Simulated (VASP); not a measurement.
**K7Mg8F23 (a cell with a defect): single point with PBEsol**

K7Mg8F23 (a cell with a defect):

```
K Mg F
1.0
     7.98254    0.00000    0.00000
     0.00000    7.98254    0.00000
     0.00000    0.00000    7.98254
K Mg F
7 8 23
Direct
  0.99049 0.99014 0.99927
  0.99541 0.99519 0.49934
  0.99043 0.50942 0.99933
  0.98982 0.50518 0.49931
  0.50986 0.99000 0.99932
  0.50554 0.98931 0.49923
  0.51049 0.51017 0.99931
  0.25364 0.25316 0.26699
  0.25364 0.25316 0.73171
  0.25232 0.74714 0.24870
  0.25230 0.74715 0.74981
  0.74747 0.25198 0.24881
  0.74748 0.25195 0.74994
  0.74716 0.74677 0.25333
  0.74712 0.74674 0.74529
  0.24175 0.24026 0.49935
  0.24842 0.75187 0.99927
  0.24380 0.75857 0.49923
  0.75282 0.24797 0.99938
  0.75848 0.24346 0.49938
  0.75117 0.75074 0.99930
  0.75661 0.75618 0.49931
  0.00838 0.24928 0.23286
  0.00846 0.24906 0.76620
  0.00095 0.75007 0.25020
  0.00089 0.75025 0.74836
  0.49320 0.24506 0.22438
  0.49314 0.24534 0.77467
  0.49926 0.75688 0.24396
  0.49923 0.75669 0.75462
  0.24949 0.00802 0.23205
  0.24972 0.00796 0.76642
  0.24551 0.49273 0.22459
  0.24524 0.49282 0.77372
  0.75052 0.00057 0.25024
  0.75032 0.00058 0.74843
  0.75708 0.49886 0.24395
  0.75733 0.49884 0.75470
```

```yaml
Program: VASP 6.6.1
Task: single point
Functional: PBEsol
Potentials_or_basis: VASP PAW PBE potentials, release 64 (K_sv, Mg, F)
Cutoff: 520 eV
k_mesh: 1 × 1 × 1, shifted
Occupations: fermi-dirac, width 0.05 eV
Spin: no spin polarisation
Dipole_correction: no
Further_INCAR_settings: LREAL = Auto; ALGO = Normal; EDIFF = 1e-06; NBANDS = 145; ISYM = -1
```

```json
{"Pressure": "-0.6 GPa", "Largest force": "0.023 eV/Å", "Band gap on the k mesh": "6.62 eV"}
```

Forces in eV/Å, atoms in the order of the input:
```
K    0.000 -0.002 -0.003
K   -0.004 -0.004  0.001
K    0.002 -0.002 -0.001
K    0.011 -0.005  0.001
K   -0.001  0.000 -0.002
K   -0.002  0.012  0.003
K   -0.002 -0.001  0.001
Mg   0.008  0.006  0.021
Mg   0.006  0.005 -0.020
Mg   0.006  0.001  0.001
Mg   0.007  0.000 -0.002
Mg   0.000  0.005  0.002
Mg  -0.001  0.008 -0.001
Mg  -0.004 -0.004  0.002
Mg  -0.004 -0.002 -0.002
F    0.001  0.004 -0.002
F   -0.001 -0.001  0.002
F    0.009 -0.010  0.000
F   -0.004 -0.001  0.001
F   -0.007  0.009 -0.001
F    0.003  0.003 -0.002
F   -0.009 -0.009  0.001
F   -0.009  0.001  0.004
F   -0.008  0.003 -0.006
F    0.000 -0.002 -0.002
F    0.000 -0.001  0.004
F   -0.004  0.008  0.006
F   -0.002  0.009 -0.011
F    0.001 -0.011  0.013
F    0.002 -0.009 -0.008
F    0.002 -0.007  0.006
F    0.002 -0.002 -0.004
F    0.009 -0.001  0.007
F    0.012  0.000 -0.009
F    0.000  0.000 -0.001
F    0.000 -0.003 -0.001
F   -0.009  0.004  0.013
F   -0.011  0.002 -0.008
```

Stress tensor (GPa, compression positive):
```
-1.07 -0.08 -0.05
-0.08 -1.07 -0.05
-0.05 -0.05  0.23
```

Levels at points of the mesh, in eV from the valence-band top:
| k point | band 116 | band 117 | band 118 | band 119 | band 120 | band 121 | band 122 | band 123 | band 124 | band 125 |
| --- | --- | --- | --- | --- | --- | --- | --- | --- | --- | --- |
| (0.25, 0.25, 0.25) | -0.17 | -0.08 | -0.06 | -0.02 | 0.00 | 6.62 | 8.14 | 9.08 | 9.24 | 9.73 |

Run time: 89 s on 1 thread of Intel(R) Xeon(R) 6975P-C (Granite Rapids), with other jobs on the host, peak memory 0.48 GiB.

Caveat: the PAW data sets were made with another functional, which shifts forces and pressure a little.
